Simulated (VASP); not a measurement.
Mg2CdS3:

```
Mg Cd S
1.0
     3.53720    0.00000    0.00000
     0.00000    3.53720    0.00000
     0.00000    0.00000   11.82418
Mg Cd S
2 1 3
Cartesian
  1.7686 1.7686 10.0193
  1.7686 1.7686 1.8048
  1.7686 1.7686 5.9121
  0.0000 0.0000 0.0000
  0.0000 0.0000 8.4490
  0.0000 0.0000 3.3752
```

The cell was generated, and may not be a known phase.

```yaml
Program: VASP 6.6.1
Task: relaxation of cell and atoms
Functional: PBE
Potentials_or_basis: VASP PAW PBE potentials, release 64 (Mg, Cd, S)
Cutoff: 600 eV
k_mesh: 3 × 3 × 1
Occupations: gaussian, width 0.15 eV
Spin: no spin polarisation
```

At the start: pressure -7.9 GPa; volume 24.66 Å³/atom.

Q: How do energy, volume and symmetry change on relaxing?

A: Over 20 steps the energy falls by 239.5 meV/atom and the volume is 21.59 Å³/atom (-12.4 %); space group P4/mmm (No. 123, to 0.1 Å) before and after.

The path:
| step | energy change (eV) | largest force (eV/Å) | pressure (GPa) | volume (Å³) |
| --- | --- | --- | --- | --- |
| 1 | 0.0000 | 0.4707 | -7.88 | 147.94 |
| 2 | -0.9792 | 0.2434 | -2.01 | 123.42 |
| 3 | -1.0304 | 0.1743 | 0.33 | 118.29 |
| 4 | -1.0311 | 0.1647 | 0.65 | 117.68 |
| 5 | -1.0792 | 0.2563 | 0.46 | 118.12 |
| 6 | -1.1057 | 0.5443 | 0.27 | 118.58 |
| 7 | -1.1072 | 0.6190 | 0.24 | 118.70 |
| 8 | -1.1598 | 0.5746 | 0.18 | 119.77 |
| 9 | -1.2678 | 0.2659 | 0.75 | 122.81 |
| 10 | -1.2733 | 0.3331 | 1.36 | 124.12 |
| 11 | -1.3021 | 0.2080 | -0.72 | 131.15 |
| 12 | -1.3028 | 0.2257 | -0.46 | 130.15 |
| 13 | -1.3189 | 0.2642 | -0.17 | 129.66 |
| 14 | -1.3290 | 0.3246 | 0.37 | 128.81 |
| 15 | -1.3373 | 0.3109 | 0.29 | 128.93 |
| 16 | -1.3598 | 0.2675 | 0.07 | 129.29 |
| 17 | -1.3926 | 0.1789 | -0.27 | 130.01 |
| 18 | -1.3933 | 0.1930 | -0.50 | 131.44 |
| 19 | -1.4056 | 0.1791 | -0.46 | 130.66 |
| 20 | -1.4368 | 0.0256 | -0.04 | 129.55 |

Final structure:
```cif
data_structure
_symmetry_space_group_name_H-M 'P 1'
_symmetry_Int_Tables_number 1
_cell_length_a 3.0950
_cell_length_b 3.0950
_cell_length_c 13.5249
_cell_angle_alpha 90.000
_cell_angle_beta 90.000
_cell_angle_gamma 90.000
_cell_volume 129.55
loop_
_atom_site_label
_atom_site_type_symbol
_atom_site_fract_x
_atom_site_fract_y
_atom_site_fract_z
_atom_site_occupancy
Mg1 Mg 0.50000 0.50000 0.86648 1
Mg2 Mg 0.50000 0.50000 0.13352 1
Cd1 Cd 0.50000 0.50000 0.50000 1
S1 S 0.00000 0.00000 0.00000 1
S2 S 0.00000 0.00000 0.75518 1
S3 S 0.00000 0.00000 0.24482 1
```

Caveat: the k points lie up to 0.68 Å⁻¹ apart in the final cell.

The PBE cell relaxation behind this (6 atoms in its input) took 9.9 min of wall time on one MPI rank of Intel Xeon (Emerald Rapids). Command: `mpirun -np 1 vasp_std > vasp.out`. The host was shared, so the time is rough.
